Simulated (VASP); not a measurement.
# Cs3N (I4/mmm) in VASP: single point with PBE

Aim: the single point of Cs3N with PBE.

Program: VASP 6.6.1. These are calculated values, not measurements. Logs are shortened: lines on timing, memory, paths and dates and some standing lists are left out, and cuts for length are marked.

## 1. The cell of the first run

It takes space group I4/mmm (No. 139, tetragonal). Conventional cell: a = 5.805 Å, b = 5.805 Å, c = 8.540 Å, α = 90.00°, β = 90.00°, γ = 90.00°. Cs (site symmetry 4/mmm) has 8 Cs at 3.60 Å and 6 N at 4.10 to 4.27 Å within 4.7 Å. Within 4.7 Å of Cs (site symmetry -4m2) lie 10 Cs at 3.60 to 4.27 Å and 4 N at 3.60 Å. N (site symmetry 4/mmm) has 14 Cs at 3.60 to 4.27 Å within 4.7 Å.

## 2. Single point, PBE, collinear spin, ferromagnetic start

INCAR reads:

```
SYSTEM = Cs3N
PREC = Accurate
ENCUT = 600
EDIFF = 1E-6
ISMEAR = 0
SIGMA = 0.1
LREAL = .FALSE.
LASPH = .TRUE.
NELM = 200
ALGO = Normal
ISIF = 2
LWAVE = .FALSE.
LCHARG = .TRUE.
ISPIN = 2
MAGMOM = 0 0 0 0.5
LORBIT = 11
GGA = PE
LVHAR = .TRUE.
NBANDS = 28
GGA_COMPAT = .FALSE.
KPAR = 4
```

KPOINTS reads:

```
regular mesh
0
G
  14 14 14
  0 0 0
```

POSCAR reads:

```
Cs3N
1.0
   -2.9022642042      2.9022642042      4.2701828130
    2.9022642042     -2.9022642042      4.2701828130
    2.9022642042      2.9022642042     -4.2701828130
Cs N
3 1
Direct
    0.5000000000      0.5000000000      0.0000000000
    0.2500000000      0.7500000000      0.5000000000
    0.7500000000      0.2500000000      0.5000000000
    0.0000000000      0.0000000000      0.0000000000
```

Potentials or basis: VASP PAW PBE potentials, release 64 (Cs_sv, N).

The run is started by

```console
> cat potpaw_PBE.64/Cs_sv/POTCAR potpaw_PBE.64/N/POTCAR > POTCAR
> mpirun -np 4 vasp_std > vasp.out
```

OUTCAR:

```text
SYSTEM = Cs3N
   PREC = Accurate
   ENCUT = 600
   EDIFF = 1E-6
   ISMEAR = 0
   LREAL = .FALSE.
   LASPH = .TRUE.
   NELM = 200
   ISIF = 2
   ISPIN = 2
   LORBIT = 11
   GGA = PE

 ion  position               nearest neighbor table
   1  0.500  0.500  0.000-
   2  0.250  0.750  0.500-
   3  0.750  0.250  0.500-
   4  0.000  0.000  0.000-

  LATTYP: Found a body centered tetragonal cell.
 ALAT       =     5.8045284084
 C/A-ratio  =     1.4713280779

  Lattice vectors:

 A1 = (  -2.9022642042,   2.9022642042,   4.2701828130)
 A2 = (   2.9022642042,  -2.9022642042,   4.2701828130)
 A3 = (   2.9022642042,   2.9022642042,  -4.2701828130)

Analysis of symmetry for initial positions (statically):
=====================================================================
 Subroutine PRICEL returns:
 Original cell was already a primitive cell.

 Routine SETGRP: Setting up the symmetry group for a
 body centered tetragonal supercell.

 Subroutine GETGRP returns: Found 16 space group operations
 (whereof 16 operations were pure point group operations)
 out of a pool of 16 trial point group operations.

The static configuration has the point symmetry D_4h.

Analysis of symmetry for dynamics (positions and initial velocities):
=====================================================================
 Subroutine PRICEL returns:
 Original cell was already a primitive cell.

 Routine SETGRP: Setting up the symmetry group for a
 body centered tetragonal supercell.

 Subroutine GETGRP returns: Found 16 space group operations
 (whereof 16 operations were pure point group operations)
 out of a pool of 16 trial point group operations.

The dynamic configuration has the point symmetry D_4h.

Analysis of structural, dynamic, and magnetic symmetry:
=====================================================================
 Subroutine PRICEL returns:
 Original cell was already a primitive cell.

 Routine SETGRP: Setting up the symmetry group for a
 body centered tetragonal supercell.

 Subroutine GETGRP returns: Found 16 space group operations
 (whereof 16 operations were pure point group operations)
 out of a pool of 16 trial point group operations.

The overall configuration has the point symmetry D_4h.

 Subroutine INISYM returns: Found 16 space group operations
 (whereof 16 operations are pure point group operations),
 and found     1 'primitive' translations

----------------------------------------------------------------------------------------

                                     Primitive cell

  volume of cell :     143.8733

  direct lattice vectors                    reciprocal lattice vectors
    -2.902264204  2.902264204  4.270182813     0.000000000  0.172279284  0.117091006
     2.902264204 -2.902264204  4.270182813     0.172279284  0.000000000  0.117091006
     2.902264204  2.902264204 -4.270182813     0.172279284  0.172279284  0.000000000

  length of vectors
     5.922899314  5.922899314  5.922899314     0.208303758  0.208303758  0.243639700

  position of ions in fractional coordinates (direct lattice)
     0.500000000  0.500000000  0.000000000
     0.250000000  0.750000000  0.500000000
     0.750000000  0.250000000  0.500000000
     0.000000000  0.000000000  0.000000000

  ion indices of the primitive-cell ions
   primitive index   ion index
                 1           1
                 2           2
                 3           3
                 4           4

----------------------------------------------------------------------------------------

 KPOINTS: regular mesh

Automatic generation of k-mesh.
 Grid dimensions read from file:
 generate k-points for:   14   14   14

 Generating k-lattice:

  Cartesian coordinates                     Fractional coordinates (reciprocal lattice)
     0.000000000  0.012305663  0.008363643     0.071428571  0.000000000 -0.000000000
     0.012305663  0.000000000  0.008363643     0.000000000  0.071428571 -0.000000000
     0.012305663  0.012305663  0.000000000     0.000000000  0.000000000  0.071428571

  Length of vectors
     0.014878840  0.014878840  0.017402836

  Shift w.r.t. Gamma in fractional coordinates (k-lattice)
     0.000000000  0.000000000  0.000000000

 Subroutine IBZKPT returns following result:
 ===========================================

 Found    244 irreducible k-points:

 Following reciprocal coordinates:
            Coordinates               Weight
  0.000000  0.000000  0.000000      1.000000
  0.071429  0.000000 -0.000000      8.000000
  0.142857  0.000000 -0.000000      8.000000
  0.214286  0.000000 -0.000000      8.000000
  0.285714  0.000000 -0.000000      8.000000
  0.357143  0.000000 -0.000000      8.000000
[... 16 lines left out ...]
  0.214286  0.142857  0.000000     16.000000
  0.285714  0.142857 -0.000000     16.000000
 [... further k-points ...]
   k-points           NKPTS =    244   k-points in BZ     NKDIM =    244   number of bands    NBANDS=     28
   number of dos      NEDOS =    301   number of ions     NIONS =      4
   total plane-waves  NPLWV = 110592
   dimension x,y,z NGX =    48 NGY =   48 NGZ =   48
   dimension x,y,z NGXF=    96 NGYF=   96 NGZF=   96
   ions per type =               3   1
   NGX,Y,Z   is equivalent  to a cutoff of  13.47, 13.47, 13.47 a.u.
   NGXF,Y,Z  is equivalent  to a cutoff of  26.95, 26.95, 26.95 a.u.
 SYSTEM =  Cs3N
   PREC   = accura    normal or accurate (medium, high low for compatibility)
   ISTART =      0    job   : 0-new  1-cont  2-samecut
   ICHARG =      2    charge: 1-file 2-atom 10-const
   ISPIN  =      2    spin polarized calculation?
   LNONCOLLINEAR =      F non collinear calculations
   LSORBIT =      F    spin-orbit coupling
   LASPH  =      T    aspherical Exc in radial PAW
   ENCUT  =  600.0 eV  44.10 Ry    6.64 a.u.  11.83 11.83 11.83*2*pi/ulx,y,z
   NELM   =    200;   NELMIN=  2; NELMDL= -5     # of ELM steps
   EDIFF  = 0.1E-05   stopping-criterion for ELM
   LREAL  =      F    real-space projection
   EDIFFG = 0.1E-04   stopping-criterion for IOM
   NSW    =      0    number of steps for IOM
   IBRION =     -1    ionic relax: 0-MD 1-quasi-New 2-CG
   NFREE  =      0    steps in history (QN), initial steepest desc. (CG)
   ISIF   =      2    stress and relaxation
   ISYM   =      2    0-nonsym 1-usesym 2-fastsym
   POTIM  = 0.5000    time-step for ionic-motion
   TEBEG  =    0.0;   TEEND  =   0.0 temperature during run
   PSTRESS=    0.0 pullay stress
   NELECT =      32.0000    total number of electrons
   NUPDOWN=      -1.0000    fix difference up-down
   EMIN   =  10.00;   EMAX   =-10.00  energy-range for DOS
   EFERMI =   0.00;   METHOD = LEGACY
   ISMEAR =     0;   SIGMA  =   0.10  broadening in eV -4-tet -1-fermi 0-gaus
   EFERMI_NEDOS =   21; number of points for ismear=-14 and -15
   IALGO  =     38    algorithm
   IMIX   =      4    mixing-type and parameters
     AMIX     =   0.40;   BMIX     =  1.00
     AMIX_MAG =   1.60;   BMIX_MAG =  1.00
  volume/ion in A,a.u.               =      35.97       242.73
  Fermi-wavevector in a.u.,A,eV,Ry     =   0.991893  1.874405 13.386108  0.983851
  Thomas-Fermi vector in A             =   2.123666
   LORBIT       =     11    0 simple, 1 ext, 2 COOP (PROOUT), +10 PAW based schemes
   GGA     = PE    functional components
   LHFCALC =     F    Hartree Fock is set to
   AEXX    =    0.0000 exact exchange contribution
   IVDW    =     0    specifies the selected vdW correction
   LEPSILON=     F    determine dielectric tensor
   LRPA    =     F    only Hartree local field effects (RPA)
 spin polarized calculation
 Gauss-broadening in eV      SIGMA  =   0.10
  energy-cutoff  :      600.00
  volume of cell :      143.87
 maximum number of plane-waves:      4845
   NGX = 23   NGY = 23   NGZ = 23

 number of electron      32.0000003 magnetization      -0.0000064

 number of electron      32.0000003 magnetization       0.0000024

 Free energy of the ion-electron system (eV)
  ---------------------------------------------------
  ext. energy  EPLUGINS =         0.00000000
  ---------------------------------------------------
  free energy    TOTEN  =        -7.27175674 eV

  energy without entropy =       -7.27167963  energy(sigma->0) =       -7.27171819

 E-fermi :   3.3795     XC(G=0):  -8.5734

 val. band max:        3.2269643524   @ k =   0.5000   0.5000   0.0000
 cond. band min:       3.4374346191   @ k =   0.0000   0.0000   0.0000
 fundamental gap:      0.2104702667
 Fermi energy:         3.3795426016

 spin component 1

 k-point     1 :       0.0000    0.0000    0.0000
  band No.  band energies     occupation
      1     -21.0833      1.00000
      2     -20.0066      1.00000
      3     -19.9679      1.00000
      4      -8.2467      1.00000
      5      -8.1198      1.00000
      6      -8.1198      1.00000
[... 20 lines left out ...]
     27       9.8415      0.00000
[... 691 lines left out ...]
      6      -8.3017      1.00000
[... 20 lines left out ...]
     27       7.9056      0.00000
     28       8.6167      0.00000

 [... further k-points ...]

 spin component 2

 k-point     1 :       0.0000    0.0000    0.0000
  band No.  band energies     occupation
      1     -21.0833      1.00000
      2     -20.0066      1.00000
      3     -19.9679      1.00000
      4      -8.2467      1.00000
      5      -8.1198      1.00000
      6      -8.1198      1.00000
[... 20 lines left out ...]
     27       9.8545      0.00000
[... 691 lines left out ...]
      6      -8.3018      1.00000
[... 20 lines left out ...]
     27       7.9056      0.00000
     28       8.6167      0.00000

 [... further k-points ...]

------------------------ aborting loop because EDIFF is reached ----------------------------------------

  FORCE on cell =-STRESS in cart. coord.  units (eV):
  Direction    XX          YY          ZZ          XY          YZ          ZX
  --------------------------------------------------------------------------------------
  -------------------------------------------------------------------------------------
  Total        0.1303245      0.1303245      0.0661448      0.0000000      0.0000000      0.0000000
  in kB        1.4512971      1.4512971      0.7365905      0.0000000      0.0000000      0.0000000
  external PRESSURE =       1.2130615 kB  Pullay stress =       0.0000000 kB

 VOLUME and BASIS-vectors are now :
 -----------------------------------------------------------------------------
  energy-cutoff  :      600.00
  volume of cell :      143.87
      direct lattice vectors                 reciprocal lattice vectors
    -2.902264204  2.902264204  4.270182813     0.000000000  0.172279284  0.117091006
     2.902264204 -2.902264204  4.270182813     0.172279284  0.000000000  0.117091006
     2.902264204  2.902264204 -4.270182813     0.172279284  0.172279284  0.000000000

 POSITION                                       TOTAL-FORCE (eV/Angst)
 -----------------------------------------------------------------------------------
      0.00000      0.00000      4.27018        -0.000000      0.000000     -0.000000
      2.90226     -0.00000      2.13509        -0.000000      0.000000     -0.000000
     -0.00000      2.90226      2.13509         0.000000     -0.000000      0.000000
      0.00000      0.00000      0.00000        -0.000000      0.000000     -0.000000
 -----------------------------------------------------------------------------------
    total drift:                                0.000000     -0.000000     -0.000000

  FREE ENERGIE OF THE ION-ELECTRON SYSTEM (eV)
  ---------------------------------------------------
  free  energy   TOTEN  =        -7.2717567398 eV

  energy  without entropy=       -7.2716796327  energy(sigma->0) =       -7.27171819

 total charge

# of ion       s       p       d       tot
------------------------------------------
    1        1.836   4.676   0.094   6.606
    2        1.843   4.658   0.083   6.584
    3        1.843   4.658   0.083   6.584
    4        1.287   2.059   0.000   3.346
--------------------------------------------------
tot          6.809  16.051   0.260  23.120

 magnetization (x)

# of ion       s       p       d       tot
------------------------------------------
    1       -0.000   0.000  -0.000  -0.000
    2       -0.000   0.000  -0.000  -0.000
    3       -0.000   0.000  -0.000  -0.000
    4        0.000   0.000   0.000   0.000
--------------------------------------------------
tot         -0.000   0.000  -0.000   0.000
```

Run time: 14 min. Hardware: 4 MPI ranks of Intel Xeon Platinum 8259CL at 2.50GHz (Skylake/Cascade Lake), shared host; peak memory 1.6 GiB.

What came out:

- Free energy: -7.2718 eV
- Pressure: 0.1 GPa
- Band gap on the k mesh: 0.21 eV (least direct gap 0.56 eV)
- Net moment: 0.00 μB per cell
- Valence electrons inside the program's atomic spheres: Cs 6.61, 6.58 (each value once); N 3.35

Levels at points of the mesh, in eV from the valence-band top:
Spin up:
```tsv
k point	band 13	band 14	band 15	band 16	band 17	band 18	band 19	band 20
(0.00, 0.00, 0.00)	-9.54	-0.42	-0.35	-0.35	0.21	0.37	0.46	3.32
(0.50, 0.00, 0.00)	-9.55	-0.53	-0.53	-0.44	1.98	2.28	2.31	2.63
(0.50, 0.50, 0.00)	-9.56	-0.51	-0.05	0.00	0.74	1.01	1.94	2.23
(0.50, 0.50, 0.50)	-9.69	-0.57	-0.01	-0.01	0.69	0.75	1.84	1.99
```
Spin down:
| k point | band 12 | band 13 | band 14 | band 15 | band 16 | band 17 | band 18 | band 19 | band 20 | band 21 |
| --- | --- | --- | --- | --- | --- | --- | --- | --- | --- | --- |
| (0.00, 0.00, 0.00) | -9.54 | -9.54 | -0.42 | -0.35 | -0.35 | 0.21 | 0.37 | 0.46 | 3.32 | 3.32 |
| (0.50, 0.00, 0.00) | -9.62 | -9.55 | -0.53 | -0.53 | -0.44 | 1.98 | 2.28 | 2.31 | 2.63 | 2.87 |
| (0.50, 0.50, 0.00) | -9.69 | -9.56 | -0.51 | -0.05 | 0.00 | 0.74 | 1.01 | 1.94 | 2.23 | 2.35 |
| (0.50, 0.50, 0.50) | -9.69 | -9.69 | -0.57 | -0.01 | -0.01 | 0.69 | 0.75 | 1.84 | 1.99 | 1.99 |

Caveat: semilocal functionals underestimate gaps, and a narrow one can read as zero; spin-orbit coupling is left out, which moves the levels of the heavy elements. A k mesh can miss the band edges.
